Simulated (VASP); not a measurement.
Here is a VASP 6.6.1 calculation.

File POSCAR:

```
CaMg7O8
1.0
    8.6165420000      0.0000000000      0.0000000000
    0.0000000000      8.6165420000      0.0000000000
    0.0000000000      0.0000000000      8.6165420000
O Mg Ca
32 28 4
Direct
    0.2496840000      0.0002270000      0.9857480000
    0.2496300000      0.0001700000      0.5144090000
    0.2496760000      0.5002210000      0.9857490000
    0.2496340000      0.5001740000      0.5144110000
    0.7496810000      0.0002210000      0.9857510000
    0.7496300000      0.0001730000      0.5144120000
    0.7496880000      0.5002230000      0.9857520000
    0.7496240000      0.5001710000      0.5144120000
    0.9996910000      0.2502210000      0.9994590000
    0.9996200000      0.2501730000      0.5006990000
    0.9996810000      0.7502230000      0.9994560000
    0.9996310000      0.7501730000      0.5007010000
    0.4996710000      0.2502160000      0.9994540000
    0.4996420000      0.2501810000      0.5006990000
    0.4996800000      0.7502270000      0.9994540000
    0.4996320000      0.7501680000      0.5006960000
    0.9996560000      0.0001940000      0.2500800000
    0.9996570000      0.0001990000      0.7500800000
    0.9996560000      0.5002000000      0.2500840000
    0.9996540000      0.5001980000      0.7500760000
    0.4996560000      0.0002020000      0.2500880000
    0.4996550000      0.0001980000      0.7500750000
    0.4996560000      0.5001980000      0.2500460000
    0.4996560000      0.5001990000      0.7500850000
    0.2496560000      0.2501980000      0.2501030000
    0.2496550000      0.2501980000      0.7500710000
    0.2496570000      0.7501980000      0.2500710000
    0.2496560000      0.7501960000      0.7500790000
    0.7496560000      0.2501980000      0.2500510000
    0.7496570000      0.2501970000      0.7500860000
    0.7496540000      0.7501980000      0.2500720000
    0.7496560000      0.7501980000      0.7500790000
    0.9996480000      0.0002010000      0.9938770000
    0.9996640000      0.0001930000      0.5062810000
    0.9996470000      0.5002050000      0.9938760000
    0.9996650000      0.5001930000      0.5062880000
    0.4996560000      0.0002060000      0.9938740000
    0.4996530000      0.0001920000      0.5062810000
    0.4996580000      0.5002040000      0.9938910000
    0.4996550000      0.5001920000      0.5063020000
    0.2496590000      0.2501970000      0.9938660000
    0.2496500000      0.2501990000      0.5062780000
    0.2496600000      0.7501930000      0.9938780000
    0.2496510000      0.7502020000      0.5062880000
    0.7496610000      0.2502010000      0.9938900000
    0.7496510000      0.2501970000      0.5062960000
    0.7496590000      0.7501950000      0.9938830000
    0.7496480000      0.7502060000      0.5062910000
    0.2496570000      0.0002000000      0.7500810000
    0.2496570000      0.5001950000      0.7500840000
    0.7496550000      0.0001960000      0.7500820000
    0.7496590000      0.5002000000      0.7500850000
    0.9996560000      0.2501990000      0.2500790000
    0.9996540000      0.2501920000      0.7500820000
    0.9996580000      0.7501980000      0.2500780000
    0.9996570000      0.7501990000      0.7500820000
    0.4996560000      0.2501970000      0.2500790000
    0.4996600000      0.2501980000      0.7500860000
    0.4996540000      0.7501930000      0.2500800000
    0.4996550000      0.7501970000      0.7500880000
    0.2496570000      0.0001980000      0.2500700000
    0.2496550000      0.5001970000      0.2500830000
    0.7496550000      0.0001980000      0.2500880000
    0.7496580000      0.5001990000      0.2501000000
```

Contents of INCAR.step1:

```
PREC     = Accurate       # precision mode
ENCUT    = 520            # plane-wave cutoff, eV
EDIFF    = 1E-5           # SCF threshold, eV
ISMEAR   = -1             # smearing method
SIGMA    = 0.05           # smearing width, eV
LREAL    = Auto         
LASPH    = True           # aspherical terms in the spheres
NELM     = 100            # most SCF steps
ALGO     = Normal         # electronic algorithm
ISIF     = 2              # what is computed and relaxed
LWAVE    = True           # write WAVECAR
LCHARG   = False          # write CHGCAR
GGA      = PE             # functional
NBANDS   = 182            # bands
```

The input INCAR.step2:

```
PREC     = Accurate       # precision mode
ENCUT    = 520            # plane-wave cutoff, eV
EDIFF    = 1E-6           # SCF threshold, eV
ISMEAR   = -1             # smearing method
SIGMA    = 0.05           # smearing width, eV
LREAL    = Auto         
LASPH    = True           # aspherical terms in the spheres
NELM     = 100            # most SCF steps
ALGO     = Normal         # electronic algorithm
ISIF     = 2              # what is computed and relaxed
LWAVE    = False          # write WAVECAR
LCHARG   = False          # write CHGCAR
GGA      = PE             # functional
LHFCALC  = True           # exact exchange
HFSCREEN = 0.2079         # screening, 1/A
PRECFOCK = Fast         
ISTART   = 1            
NBANDS   = 182            # bands
```

KPOINTS

```
Automatic mesh
0
Gamma
  1 1 1
```

Potentials or basis: VASP PAW PBE potentials, release 64 (O, Mg, Ca_sv).

Launch:

```console
$ cat potpaw_PBE.64/O/POTCAR potpaw_PBE.64/Mg/POTCAR potpaw_PBE.64/Ca_sv/POTCAR > POTCAR
$ cp INCAR.step1 INCAR
$ mpirun -np 1 vasp_gam > vasp.out
$ cp INCAR.step2 INCAR
$ mpirun -np 1 vasp_gam > vasp.out
```

Task: Estimate the band gap on the k mesh.

Result: 5.78 eV.

Task: Estimate the largest force.

Result: 0.118 eV/Å.

Stress tensor (GPa, compression positive):
```
 0.06  0.00  0.00
 0.00  0.06  0.00
 0.00  0.00 -2.41
```

Caveat: the k points lie up to 0.73 Å⁻¹ apart; the PAW data sets were made with another functional, which shifts forces and pressure a little. A k mesh can miss the band edges.

Run time: the HSE06 single point behind this (64 atoms in its input) needed 19 min on one MPI rank of Intel Xeon (Emerald Rapids). The host was shared, so the time is rough.
